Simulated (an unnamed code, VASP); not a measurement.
**TiCoC4N4 in VASP and in the unnamed code**

The input INCAR:

```
  PREC = Accurate
  ENCUT = 520
  EDIFF = 1E-6
  ISMEAR = 0
  SIGMA = 0.1
  LREAL = F
  LASPH = T
  NELM = 150
  ALGO = Normal
  ISIF = 2
  LWAVE = F
  LCHARG = F
  ISPIN = 2
  MAGMOM = 1 -3 0 0 0 0 0 0 0 0
  LORBIT = 11
  LMAXMIX = 4
  GGA = PE
  NBANDS = 44
```

The input KPOINTS:

```
regular mesh
0
Gamma
  4 4 4
```

The input POSCAR:

```
TiCoC4N4
1.0
    5.9086026500      0.0000000000      0.0000000000
    0.0000000000      5.9086026500      0.0000000000
    0.0000000000      0.0000000000      5.9086026500
Ti Co C N
1 1 4 4
Direct
    0.5000000000      0.5000000000      0.5000000000
    0.0000000000      0.0000000000      0.0000000000
    0.1873167900      0.1873167900      0.1873167900
    0.1873167900      0.8126832100      0.8126832100
    0.8126832100      0.1873167900      0.8126832100
    0.8126832100      0.8126832100      0.1873167900
    0.3016415900      0.3016415900      0.3016415900
    0.3016415900      0.6983584100      0.6983584100
    0.6983584100      0.3016415900      0.6983584100
    0.6983584100      0.6983584100      0.3016415900
```

Input for the unnamed code:

```yaml
crystal:
  lattice:
    - [5.90860265, 0.0, 0.0]
    - [0.0, 5.90860265, 0.0]
    - [0.0, 0.0, 5.90860265]
  atoms:
    - { symbol: Ti, position: [0.5, 0.5, 0.5], spin: 1.0 }
    - { symbol: Co, position: [0.0, 0.0, 0.0], spin: -3.0 }
    - { symbol: C, position: [0.18731679, 0.18731679, 0.18731679] }
    - { symbol: C, position: [0.18731679, 0.81268321, 0.81268321] }
    - { symbol: C, position: [0.81268321, 0.18731679, 0.81268321] }
    - { symbol: C, position: [0.81268321, 0.81268321, 0.18731679] }
    - { symbol: "N", position: [0.30164159, 0.30164159, 0.30164159] }
    - { symbol: "N", position: [0.30164159, 0.69835841, 0.69835841] }
    - { symbol: "N", position: [0.69835841, 0.30164159, 0.69835841] }
    - { symbol: "N", position: [0.69835841, 0.69835841, 0.30164159] }
basis:
  ecutwfc: 420
kpoints:
  mp_grid: { grid: [4, 4, 4] }
hamiltonian:
  xc: pbe
scf:
  occupations: { method: gaussian, width: 0.1 }
  lower_state_search: "off"
output:
  forces: true
  stress: true
  eigenvalues: true
  populations: true
magnetization:
  spin_polarized: true
```

Alike in both runs: task single point; functional PBE; k mesh 4 × 4 × 4; occupations gaussian, width 0.1 eV; collinear spin.

|  | VASP | unnamed code |
| --- | --- | --- |
| version | VASP 6.6.1 | unnamed code |
| potentials or method | VASP PAW PBE potentials, release 64 (Ti_sv, Co, C, N) | scalar-relativistic, plane waves, PAW |
| plane-wave cutoff (eV) | 520 | 420 |
| valence electrons in the cell | 57 | 65 |

|  | VASP | unnamed code | unnamed code less VASP |
| --- | --- | --- | --- |
| gap on the k mesh at the Fermi level (eV) | none | none | - |
| pressure (GPa) | -0.9 | -1.3 | -0.48 |
| rms of the force components (eV/Å) | 1.399 | 1.222 | -0.1768 |
| net moment per atom (μB) | 0.10 | 0.10 | 0.000 |
| size of the moment on the site where the two differ most (μB) | 0.79 | 0.62 | -0.171 |

Site moments also hang on the region over which each program counts them. Atom by atom the forces differ by 0.177 eV/Å (rms over components). A gap of «none» marks a metal or a gap that the smearing closes. VASP's potentials hold 57 valence electrons a cell and the unnamed code's 65, so a difference there can come from the potentials and not from the codes.

Noted on VASP's run: the standard files for N, O and F lose accuracy on very short bonds.

How long it took:

|  | VASP | unnamed code |
| --- | --- | --- |
| wall time | not given | 66 s |
| run on | 1 core | 1 thread |
| processor | Intel Xeon Platinum 8488C (Sapphire Rapids) | Intel Xeon at 2.5 GHz (Skylake/Cascade Lake) |
| launch command | `mpirun -np 1 vasp_std > vasp.out` | `dft run input.yaml --threads 1 --pin off --max-ram 2560MiB --backend cpu --events-out ev --progress --plain --runs-dir out` |

Each run was timed once on a host shared with other jobs, which can slow it. A time includes anything else that the run computed. The unnamed code was a development build. These times show the scale of the cost.
